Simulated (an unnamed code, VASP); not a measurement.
NiO: VASP beside the unnamed code

```
CELL_PARAMETERS angstrom
0.00000 2.08590 2.08590
2.08590 0.00000 2.08590
2.08590 2.08590 0.00000
ATOMIC_POSITIONS crystal
Ni 0.00000 0.00000 0.00000
O 0.50000 0.50000 0.50000
```

Alike in both runs: functional PBEsol-based screened hybrid with a share of 0.25 of exact exchange and HFSCREEN = 0.207; k mesh 6 × 6 × 6; occupations fermi-dirac, width 0.05 eV; collinear spin.

|  | VASP | unnamed code |
| --- | --- | --- |
| version | VASP 6.6.1 | unnamed code |
| potentials or method | VASP PAW PBE potentials, release 64 (Ni, O) | unnamed-code PAW |
| plane-wave cutoff (eV) | 640 | 420 |
| valence electrons in the cell | 16 | 24 |
| task | single point | band structure |

```csv
,VASP,unnamed code,unnamed code less VASP
gap on the k mesh at the Fermi level (eV),2.76,2.82,+0.059
least direct gap on the mesh (eV),3.81,3.87,+0.063
pressure (GPa),-3.7,-3.8,-0.20
net moment per atom (μB),1.00,1.00,-0.001
size of the moment on the site where the two differ most (μB),1.73,1.72,-0.013
```

VASP's potentials were made for PBE, not for PBEsol-based screened hybrid. Site moments also hang on the region over which each program counts them. VASP's potentials hold 16 valence electrons a cell and the unnamed code's 24, so a difference there can come from the potentials and not from the codes.

The k mesh is coarse, so the values compare programs but aren't converged. Noted on the unnamed code's run: the magnetic or orbital state may not be the lowest.

Time and hardware:

- unnamed code: 132 s of wall time on 2 threads of an Arm Neoverse V2, started by `dft run input.yaml --threads 2 --pin off --max-ram 5632MiB --backend cpu --events-out ev --progress --plain --runs-dir out`.

Each time is that of a single run on a host shared with other jobs, which can slow it. A time includes anything else that the run computed. The unnamed code was a development build. These times show the scale of the cost.
